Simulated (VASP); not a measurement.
Wanted: the native input for a VASP 6.6.1 run.

| Item | Value |
| --- | --- |
| Task | single point |
| Functional | PBE |
| Potentials or basis | VASP PAW PBE potentials, release 64 (Mn_pv) |
| Cutoff | 520 eV |
| k mesh | 16 × 16 × 16 |
| Occupations | fermi-dirac, width 0.136057 eV |
| Spin | no spin polarisation |
| Dipole correction | no |
| Further INCAR settings | ALGO = Normal; EDIFF = 1e-06; NBANDS = 12 |

The structure of Mn lies in POSCAR:

```
Mn
1.0
    0.0000000000      1.7528931734      1.7528931734
    1.7528931734      0.0000000000      1.7528931734
    1.7528931734      1.7528931734      0.0000000000
Mn
1
Direct
    0.0000000000      0.0000000000      0.0000000000
```

These files were run (other wordings do the same):

INCAR

```
SYSTEM = Mn
PREC = Accurate
ENCUT = 520
EDIFF = 1E-6
ISMEAR = -1
SIGMA = 0.13605693000000002
LREAL = .False.
LASPH = .True.
NELM = 100
ALGO = Normal
ISIF = 2
LWAVE = .False.
LCHARG = .False.
GGA = PE
NBANDS = 12
```

KPOINTS

```
Automatic mesh
0
Gamma
  16 16 16
  0 0 0
```

Potentials or basis: VASP PAW PBE potentials, release 64 (Mn_pv).

Launch:

```sh
$ cat potpaw_PBE.64/Mn_pv/POTCAR > POTCAR
$ mpirun -np 1 vasp_std > vasp.out
```

Results of the run:

| Item | Value |
| --- | --- |
| Pressure | 0.0 GPa |

Caveat: the run has no spin polarisation.

It took 27 s on 1 thread of AMD EPYC 7R13, with other jobs on the host, peak memory 0.1 GiB.
